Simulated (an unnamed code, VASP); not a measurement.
# Ba: VASP beside the unnamed code

```xyz
1
Lattice="-1.6124 2.5939 2.5939 2.5939 -1.6124 2.5939 2.5939 2.5939 -1.6124" Properties=species:S:1:pos:R:3 pbc="T T T"
Ba    0.0000    0.0000    0.0000
```

Alike in both runs: task single point; functional PBE; k mesh 18 × 18 × 18; occupations gaussian, width 0.15 eV; no spin polarisation.

```csv
,VASP,unnamed code
version,VASP 6.6.1,unnamed code
potentials or method,"VASP PAW PBE potentials, release 64 (Ba_sv)","scalar-relativistic, plane waves, PAW"
plane-wave cutoff (eV),520,420
valence electrons in the cell,10,10
```

```tsv
	VASP	unnamed code	unnamed code less VASP
gap on the k mesh at the Fermi level (eV)	none	none	-
pressure (GPa)	-0.1	-0.2	-0.09
traceless stress, the component that is largest in VASP (GPa)	-0.47	-0.46	+0.013
```

A gap of «none» marks a metal or a gap that the smearing closes.

Neither program's run includes spin-orbit coupling.
